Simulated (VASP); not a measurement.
# Ni (Fm-3m) in VASP: further runs

Ni is run at these levels: PBE; tasks: single point.

Program: VASP 6.6.1. These are calculated values, not measurements. Logs are shortened: lines on timing, memory, paths and dates and some standing lists are left out, and cuts for length are marked.

**1. The cell of the first run**

It takes space group Fm-3m (No. 225, cubic). Conventional cell: a = 3.519 Å, b = 3.519 Å, c = 3.519 Å, α = 90.00°, β = 90.00°, γ = 90.00°. Within 3.3 Å of Ni (site symmetry m-3m) lie 12 Ni at 2.49 Å.

**2. Single point, PBE**

INCAR

```
ALGO     = Normal         # electronic algorithm
EDIFF    = 1E-6           # SCF threshold, eV
ENCUT    = 520            # plane-wave cutoff, eV
GGA      = PE             # functional
ISIF     = 2              # what is computed and relaxed
ISMEAR   = 0              # smearing method
LASPH    = T              # aspherical terms in the spheres
LCHARG   = F              # write CHGCAR
LREAL    = F              # projectors in reciprocal space
LWAVE    = F              # write WAVECAR
NBANDS   = 11             # bands
NELM     = 100            # most SCF steps
PREC     = Accurate       # precision mode
SIGMA    = 0.05           # smearing width, eV
```

KPOINTS

```
k-points
0
Gamma
  22 22 22
```

POSCAR

```
Ni
1.0
    0.0000000000      1.7593096176      1.7593096176
    1.7593096176      0.0000000000      1.7593096176
    1.7593096176      1.7593096176      0.0000000000
Ni
1
Direct
    0.0000000000      0.0000000000      0.0000000000
```

Potentials or basis: VASP PAW PBE potentials, release 64 (Ni).

Run with:

```console
> cat potpaw_PBE.64/Ni/POTCAR > POTCAR
> mpirun -np 1 vasp_std > vasp.out
```

OUTCAR:

```text
EDIFF = 1E-6
   ENCUT = 520
   GGA = PE
   ISIF = 2
   ISMEAR = 0
   LASPH = T
   LREAL = F
   NELM = 100
   PREC = Accurate

 ion  position               nearest neighbor table
   1  0.000  0.000  0.000-

  LATTYP: Found a face centered cubic cell.
 ALAT       =     3.5186192352

  Lattice vectors:

 A1 = (   0.0000000000,   1.7593096176,   1.7593096176)
 A2 = (   1.7593096176,   0.0000000000,   1.7593096176)
 A3 = (   1.7593096176,   1.7593096176,   0.0000000000)

Analysis of symmetry for initial positions (statically):
=====================================================================
 Subroutine PRICEL returns:
 Original cell was already a primitive cell.

 Routine SETGRP: Setting up the symmetry group for a
 face centered cubic supercell.

 Subroutine GETGRP returns: Found 48 space group operations
[... 9 lines left out ...]

 Routine SETGRP: Setting up the symmetry group for a
 face centered cubic supercell.

 Subroutine GETGRP returns: Found 48 space group operations
[... 11 lines left out ...]
                                     Primitive cell

  volume of cell :      10.8907

  direct lattice vectors                    reciprocal lattice vectors
     0.000000000  1.759309618  1.759309618    -0.284202391  0.284202391  0.284202391
     1.759309618  0.000000000  1.759309618     0.284202391 -0.284202391  0.284202391
     1.759309618  1.759309618  0.000000000     0.284202391  0.284202391 -0.284202391

  length of vectors
     2.488039522  2.488039522  2.488039522     0.492252981  0.492252981  0.492252981

  position of ions in fractional coordinates (direct lattice)
     0.000000000  0.000000000  0.000000000

  ion indices of the primitive-cell ions
   primitive index   ion index
                 1           1

----------------------------------------------------------------------------------------

 KPOINTS: k-points

Automatic generation of k-mesh.
 Grid dimensions read from file:
 generate k-points for:   22   22   22

 Generating k-lattice:

  Cartesian coordinates                     Fractional coordinates (reciprocal lattice)
    -0.012918291  0.012918291  0.012918291     0.045454545  0.000000000  0.000000000
     0.012918291 -0.012918291  0.012918291     0.000000000  0.045454545  0.000000000
     0.012918291  0.012918291 -0.012918291     0.000000000  0.000000000  0.045454545

  Length of vectors
     0.022375136  0.022375136  0.022375136

  Shift w.r.t. Gamma in fractional coordinates (k-lattice)
     0.000000000  0.000000000  0.000000000

 Subroutine IBZKPT returns following result:
 ===========================================

 Found    328 irreducible k-points:

 Following reciprocal coordinates:
            Coordinates               Weight
  0.000000  0.000000  0.000000      1.000000
  0.045455  0.000000  0.000000      8.000000
  0.090909  0.000000  0.000000      8.000000
  0.136364  0.000000  0.000000      8.000000
  0.181818  0.000000  0.000000      8.000000
  0.227273  0.000000  0.000000      8.000000
[... 16 lines left out ...]
  0.500000  0.045455  0.000000     24.000000
 -0.454545  0.045455  0.000000     24.000000
 [... further k-points ...]
   k-points           NKPTS =    328   k-points in BZ     NKDIM =    328   number of bands    NBANDS=     11
   number of dos      NEDOS =    301   number of ions     NIONS =      1
   total plane-waves  NPLWV =   8000
   dimension x,y,z NGX =    20 NGY =   20 NGZ =   20
   dimension x,y,z NGXF=    40 NGYF=   40 NGZF=   40
   ions per type =               1
   NGX,Y,Z   is equivalent  to a cutoff of  13.36, 13.36, 13.36 a.u.
   NGXF,Y,Z  is equivalent  to a cutoff of  26.73, 26.73, 26.73 a.u.
 SYSTEM =  unknown system
   PREC   = accura    normal or accurate (medium, high low for compatibility)
   ISTART =      0    job   : 0-new  1-cont  2-samecut
   ICHARG =      2    charge: 1-file 2-atom 10-const
   ISPIN  =      1    spin polarized calculation?
   LNONCOLLINEAR =      F non collinear calculations
   LSORBIT =      F    spin-orbit coupling
   LASPH  =      T    aspherical Exc in radial PAW
   ENCUT  =  520.0 eV  38.22 Ry    6.18 a.u.   4.63  4.63  4.63*2*pi/ulx,y,z
   NELM   =    100;   NELMIN=  2; NELMDL= -5     # of ELM steps
   EDIFF  = 0.1E-05   stopping-criterion for ELM
   LREAL  =      F    real-space projection
   EDIFFG = 0.1E-04   stopping-criterion for IOM
   NSW    =      0    number of steps for IOM
   IBRION =     -1    ionic relax: 0-MD 1-quasi-New 2-CG
   NFREE  =      0    steps in history (QN), initial steepest desc. (CG)
   ISIF   =      2    stress and relaxation
   ISYM   =      2    0-nonsym 1-usesym 2-fastsym
   POTIM  = 0.5000    time-step for ionic-motion
   TEBEG  =    0.0;   TEEND  =   0.0 temperature during run
   PSTRESS=    0.0 pullay stress
   NELECT =      10.0000    total number of electrons
   NUPDOWN=      -1.0000    fix difference up-down
   EMIN   =  10.00;   EMAX   =-10.00  energy-range for DOS
   EFERMI =   0.00;   METHOD = LEGACY
   ISMEAR =     0;   SIGMA  =   0.05  broadening in eV -4-tet -1-fermi 0-gaus
   EFERMI_NEDOS =   21; number of points for ismear=-14 and -15
   IALGO  =     38    algorithm
   IMIX   =      4    mixing-type and parameters
     AMIX     =   0.40;   BMIX     =  1.00
     AMIX_MAG =   1.60;   BMIX_MAG =  1.00
  volume/ion in A,a.u.               =      10.89        73.49
  Fermi-wavevector in a.u.,A,eV,Ry     =   1.591192  3.006917 34.448477  2.531892
  Thomas-Fermi vector in A             =   2.689770
   LORBIT       =      0    0 simple, 1 ext, 2 COOP (PROOUT), +10 PAW based schemes
   GGA     = PE    functional components
   LHFCALC =     F    Hartree Fock is set to
   AEXX    =    0.0000 exact exchange contribution
   IVDW    =     0    specifies the selected vdW correction
   LEPSILON=     F    determine dielectric tensor
   LRPA    =     F    only Hartree local field effects (RPA)
 non-spin polarized calculation
 Gauss-broadening in eV      SIGMA  =   0.05
  energy-cutoff  :      520.00
  volume of cell :       10.89
 maximum number of plane-waves:       306
   NGX =  9   NGY =  9   NGZ =  9

 number of electron      10.0000009 magnetization

 Free energy of the ion-electron system (eV)
  ---------------------------------------------------
  ext. energy  EPLUGINS =         0.00000000
  ---------------------------------------------------
  free energy    TOTEN  =        -5.41349498 eV

  energy without entropy =       -5.40741511  energy(sigma->0) =       -5.41045504

 E-fermi :   9.1518     XC(G=0): -13.2484

 val. band max:        9.1485593792   @ k =   0.4545   0.0909   0.0000
 cond. band min:       9.1523303573   @ k =   0.3636   0.2727   0.0909
 fundamental gap:      0.0037709781
 Fermi energy:         9.1517946905

 k-point     1 :       0.0000    0.0000    0.0000
  band No.  band energies     occupation
      1       0.3411      2.00000
      2       7.3224      2.00000
      3       7.3224      2.00000
      4       7.3224      2.00000
      5       8.4181      2.00000
      6       8.4181      2.00000
      7      32.9946      0.00000
      8      36.9215      0.00000
      9      36.9215      0.00000
     10      36.9215      0.00000
     11      39.9190      0.00000

 k-point     2 :       0.0455    0.0000    0.0000
  band No.  band energies     occupation
      1       0.4221      2.00000
      2       7.3000      2.00000
      3       7.3411      2.00000
      4       7.3411      2.00000
      5       8.4099      2.00000
      6       8.4099      2.00000
      7      32.7737      0.00000
      8      35.7271      0.00000
      9      36.7223      0.00000
     10      36.7223      0.00000
     11      40.2113      0.00000

 k-point     3 :       0.0909    0.0000    0.0000
  band No.  band energies     occupation
      1       0.6629      2.00000
      2       7.2368      2.00000
      3       7.3923      2.00000
      4       7.3923      2.00000
      5       8.3900      2.00000
      6       8.3900      2.00000
      7      31.6738      0.00000
      8      34.4403      0.00000
      9      36.2839      0.00000
     10      36.2839      0.00000
     11      40.8920      0.00000

 k-point     4 :       0.1364    0.0000    0.0000
  band No.  band energies     occupation
      1       1.0564      2.00000
      2       7.1449      2.00000
      3       7.4602      2.00000
      4       7.4602      2.00000
      5       8.3737      2.00000
      6       8.3737      2.00000
      7      29.6096      0.00000
      8      33.9606      0.00000
      9      35.8014      0.00000
     10      35.8014      0.00000
     11      40.9956      0.00000

 k-point     5 :       0.1818    0.0000    0.0000
  band No.  band energies     occupation
      1       1.5888      2.00000
      2       7.0446      2.00000
      3       7.5173      2.00000
      4       7.5173      2.00000
      5       8.3872      2.00000
      6       8.3872      2.00000
      7      27.2910      0.00000
      8      33.6605      0.00000
      9      35.3570      0.00000
     10      35.3570      0.00000
     11      41.0093      0.00000
[... 211 lines left out ...]
 k-point    21 :       0.4091    0.0455    0.0000
  band No.  band energies     occupation
      1       4.5160      2.00000
      2       7.3024      2.00000
      3       7.3805      2.00000
      4       7.6959      2.00000
      5       9.0558      1.99336
      6       9.1237      1.57244
      7      17.5622      0.00000
      8      31.5033      0.00000
      9      32.8760      0.00000
     10      34.4264      0.00000
     11      37.6306      0.00000

 k-point    22 :       0.4545    0.0455    0.0000
  band No.  band energies     occupation
      1       4.7279      2.00000
      2       7.2581      2.00000
      3       7.3344      2.00000
      4       8.2095      2.00000
      5       9.1340      1.38597
      6       9.4397      0.00000
      7      16.1150      0.00000
      8      31.2677      0.00000
      9      33.0306      0.00000
     10      33.8352      0.00000
     11      37.6411      0.00000

 k-point    23 :       0.5000    0.0455    0.0000
  band No.  band energies     occupation
      1       4.8043      2.00000
      2       7.2390      2.00000
      3       7.3098      2.00000
      4       8.4904      2.00000
      5       9.1549      0.92974
      6       9.7279      0.00000
      7      15.3046      0.00000
      8      31.1178      0.00000
      9      33.3404      0.00000
     10      33.4113      0.00000
     11      37.7133      0.00000

 k-point    24 :      -0.4545    0.0455    0.0000
  band No.  band energies     occupation
      1       4.7903      2.00000
      2       7.2477      2.00000
      3       7.3103      2.00000
      4       8.4483      2.00000
      5       9.1140      1.71431
      6       9.6785      0.00000
      7      15.4792      0.00000
      8      31.0538      0.00000
      9      33.1830      0.00000
     10      33.8070      0.00000
     11      37.3650      0.00000

 [... further k-points ...]

------------------------ aborting loop because EDIFF is reached ----------------------------------------

  FORCE on cell =-STRESS in cart. coord.  units (eV):
  Direction    XX          YY          ZZ          XY          YZ          ZX
  --------------------------------------------------------------------------------------
  -------------------------------------------------------------------------------------
  Total       -0.0866343     -0.0866343     -0.0866343     -0.0000000     -0.0000000     -0.0000000
  in kB      -12.7451061    -12.7451061    -12.7451061     -0.0000000     -0.0000000     -0.0000000
  external PRESSURE =     -12.7451061 kB  Pullay stress =       0.0000000 kB

 VOLUME and BASIS-vectors are now :
 -----------------------------------------------------------------------------
  energy-cutoff  :      520.00
  volume of cell :       10.89
      direct lattice vectors                 reciprocal lattice vectors
     0.000000000  1.759309618  1.759309618    -0.284202391  0.284202391  0.284202391
     1.759309618  0.000000000  1.759309618     0.284202391 -0.284202391  0.284202391
     1.759309618  1.759309618  0.000000000     0.284202391  0.284202391 -0.284202391

 POSITION                                       TOTAL-FORCE (eV/Angst)
 -----------------------------------------------------------------------------------
      0.00000      0.00000      0.00000         0.000000      0.000000      0.000000
 -----------------------------------------------------------------------------------
    total drift:                                0.000000      0.000000      0.000000

  FREE ENERGIE OF THE ION-ELECTRON SYSTEM (eV)
  ---------------------------------------------------
  free  energy   TOTEN  =        -5.4134949816 eV

  energy  without entropy=       -5.4074151071  energy(sigma->0) =       -5.41045504
```

Wall time 14 s (1 thread of Intel Xeon 6975P-C (Granite Rapids), shared host); peak memory 0.15 GiB.

What came out:

* Free energy: -5.4135 eV
* Pressure: -1.3 GPa
* Band gap on the k mesh: zero (band 5 reaches 9.34 eV, above the bottom of band 6 at 8.37 eV)

Levels at points of the mesh, in eV from the Fermi level:
| k point | band 2 | band 3 | band 4 | band 5 | band 6 | band 7 | band 8 | band 9 |
| --- | --- | --- | --- | --- | --- | --- | --- | --- |
| (0.00, 0.00, 0.00) | -1.83 | -1.83 | -1.83 | -0.73 | -0.73 | 23.84 | 27.77 | 27.77 |
| (0.50, 0.00, 0.00) | -1.87 | -1.87 | -0.11 | 0.00 | 0.00 | 6.08 | 22.34 | 24.91 |
| (0.50, 0.50, 0.00) | -3.66 | -0.01 | 0.18 | 0.18 | 2.64 | 9.55 | 15.03 | 15.03 |

Caveat: the run has no spin polarisation. Spin polarisation is off, so any magnetic state and its effect on volume and gap are missing.

**3. Single point, PBE, collinear spin, ferromagnetic start**

INCAR

```
  ALGO = Normal
  EDIFF = 1E-6
  ENCUT = 520
  GGA = PE
  ISIF = 2
  ISMEAR = 0
  ISPIN = 2
  LASPH = T
  LCHARG = F
  LMAXMIX = 4
  LORBIT = 11
  LREAL = F
  LWAVE = F
  MAGMOM = 0.76
  NBANDS = 15
  NELM = 150
  PREC = Accurate
  SIGMA = 0.05
```

KPOINTS is that of step 2.

POSCAR

```
Ni
1.0
    0.0000000000      1.7584574567      1.7584574567
    1.7584574567      0.0000000000      1.7584574567
    1.7584574567      1.7584574567      0.0000000000
Ni
1
Direct
    0.0000000000      0.0000000000      0.0000000000
```

Potentials or basis: VASP PAW PBE potentials, release 64 (Ni).

Run with:

```console
> cat potpaw_PBE.64/Ni/POTCAR > POTCAR
> mpirun -np 1 vasp_std > vasp.out
```

Wall time 37 s (1 thread of Intel Xeon 6975P-C (Granite Rapids), shared host); peak memory 0.18 GiB.

The run converged. Its results:

```
Free energy                                           : -5.4717 eV
Pressure                                              : 0.3 GPa
Net moment                                            : 0.64 μB per cell
Site moments                                          : Ni +0.66 μB
Valence electrons inside the program's atomic spheres : Ni 9.31
```

Levels at points of the mesh, in eV from the Fermi level:
Spin up:
```
           k point  band 1  band 2  band 3  band 4  band 5  band 6  band 7  band 8  band 9  band 10
(0.00, 0.00, 0.00)   -9.03   -2.46   -2.46   -2.46   -1.28   -1.28   23.72   27.58   27.58    27.58
(0.50, 0.00, 0.00)   -4.86   -2.44   -2.44   -0.63   -0.63   -0.31    5.64   22.21   24.67    24.67
(0.50, 0.50, 0.00)   -4.67   -4.22   -0.57   -0.50   -0.50    2.44    9.21   14.82   14.82    19.71
```
Spin down:
```tsv
k point	band 3	band 4	band 5	band 6	band 7	band 8
(0.00, 0.00, 0.00)	-1.69	-1.69	-0.68	-0.68	23.55	27.56
(0.50, 0.00, 0.00)	-1.81	-0.37	0.15	0.15	6.08	22.06
(0.50, 0.50, 0.00)	0.05	0.39	0.39	2.40	9.46	14.83
```

**4. Single point, PBE, collinear spin, ferromagnetic start**

INCAR

```
PREC     = Accurate       # precision mode
ENCUT    = 520            # plane-wave cutoff, eV
EDIFF    = 1E-6           # SCF threshold, eV
ISMEAR   = 0              # smearing method
SIGMA    = 0.05           # smearing width, eV
LREAL    = F              # projectors in reciprocal space
LASPH    = T              # aspherical terms in the spheres
NELM     = 150            # most SCF steps
ALGO     = Fast           # electronic algorithm
ISIF     = 2              # what is computed and relaxed
LWAVE    = F              # write WAVECAR
LCHARG   = F              # write CHGCAR
ISPIN    = 2              # spin polarisation
MAGMOM   = 0.76           # initial moments
LORBIT   = 11             # projections on sites
LMAXMIX  = 4              # l up to which the mixer works
GGA      = PE             # functional
NBANDS   = 15             # bands
```

KPOINTS

```
regular mesh
0
Gamma
  22 22 22
```

POSCAR

```
Ni
1.0
    0.0000000000      1.7593096176      1.7593096176
    1.7593096176      0.0000000000      1.7593096176
    1.7593096176      1.7593096176      0.0000000000
Ni
1
Direct
    0.0000000000      0.0000000000      0.0000000000
```

Run with:

```console
> cat potpaw_PBE.64/Ni/POTCAR > POTCAR
> mpirun -np 1 vasp_std > vasp.out
```

Run time: 46 s. Hardware: 1 thread of Intel Xeon 6975P-C (Granite Rapids), shared host; peak memory 0.19 GiB.

It converged, with:

```yaml
Free_energy: -5.4718 eV
Pressure: -0.5 GPa
Net_moment: 0.65 μB per cell
Site_moments: Ni +0.66 μB
Valence_electrons_inside_the_program's_atomic_spheres: Ni 9.31
```

Levels at points of the mesh, in eV from the Fermi level:
Spin up:
| k point | band 1 | band 2 | band 3 | band 4 | band 5 | band 6 | band 7 | band 8 | band 9 | band 10 |
| --- | --- | --- | --- | --- | --- | --- | --- | --- | --- | --- |
| (0.00, 0.00, 0.00) | -9.02 | -2.46 | -2.46 | -2.46 | -1.28 | -1.28 | 23.70 | 27.55 | 27.55 | 27.55 |
| (0.50, 0.00, 0.00) | -4.85 | -2.44 | -2.44 | -0.63 | -0.63 | -0.30 | 5.63 | 22.19 | 24.64 | 24.64 |
| (0.50, 0.50, 0.00) | -4.66 | -4.22 | -0.57 | -0.51 | -0.51 | 2.43 | 9.19 | 14.80 | 14.80 | 19.69 |
Spin down:
| k point | band 2 | band 3 | band 4 | band 5 | band 6 | band 7 | band 8 | band 9 |
| --- | --- | --- | --- | --- | --- | --- | --- | --- |
| (0.00, 0.00, 0.00) | -1.68 | -1.68 | -1.68 | -0.68 | -0.68 | 23.54 | 27.54 | 27.54 |
| (0.50, 0.00, 0.00) | -1.80 | -1.80 | -0.36 | 0.15 | 0.15 | 6.07 | 22.05 | 24.73 |
| (0.50, 0.50, 0.00) | -3.58 | 0.05 | 0.38 | 0.38 | 2.39 | 9.44 | 14.81 | 14.81 |

[end of part 1 of 2]
